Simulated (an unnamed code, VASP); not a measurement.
# CuI in VASP and in the unnamed code

```xyz
4
Lattice="3.6958 -3.6740 0.0000 3.6958 3.6740 0.0000 0.0000 0.0000 4.3070" Properties=species:S:1:pos:R:3 pbc="T T T"
Cu    3.6958    0.5846    3.2302
Cu    3.6958   -0.5846    1.0767
I     3.6958   -1.9843    3.2302
I     3.6958    1.9843    1.0767
```

Change from the starting cell: equal xx and yy strain of -1 %, crystal datasets.

Alike in both runs: task electric field gradients; functional LDA; k mesh 5 × 5 × 6; occupations fermi-dirac, width 0.02 eV; no spin polarisation.

|  | VASP | unnamed code |
| --- | --- | --- |
| version | VASP 6.6.1 | unnamed code |
| potentials or method | VASP PAW LDA potentials, release 64 (Cu, I), cutoff 520 eV | all-electron PAW with datasets made for the crystal, scalar-relativistic |

The unnamed code gave:

| Item | Value |
| --- | --- |
| gap on the k mesh at the Fermi level (eV) | 0.90 |
| pressure (GPa) | -2.5 |
| traceless stress, the component that is largest in VASP (GPa) | 1.39 |
| rms of the force components (eV/Å) | 0.091 |
| size of Vzz on the site where it differs most (V/Å²) | 43.1 |

Estimate VASP's values.

gap on the k mesh at the Fermi level (eV): 0.94; pressure (GPa): -2.4; traceless stress, the component that is largest in VASP (GPa): 1.28; rms of the force components (eV/Å): 0.086; size of Vzz on the site where it differs most (V/Å²): 60.0.

LDA's correlation is that of Perdew and Zunger in VASP and of Perdew and Wang (1992) in the unnamed code. Atom by atom the forces differ by 0.010 eV/Å (rms over components). The unnamed code ran all-electron here, and VASP with PAW potentials.

Spin-orbit coupling is off throughout.

Time and hardware:

|  | VASP | unnamed code |
| --- | --- | --- |
| wall time | not given | 23 s |
| run on | 1 core | 1 thread |
| processor | Intel Xeon Platinum 8259CL (Skylake/Cascade Lake) | Arm Neoverse V1 |
| launch command | `mpirun -np 1 vasp_std > vasp.out` | `dft run input.yaml --threads 1 --pin off --max-ram 6144MiB --backend cpu --events-out ev --progress --plain --runs-dir out` |

Each time is that of a single run on a host shared with other jobs, which can slow it. A time includes anything else that the run computed. The unnamed code was a development build.
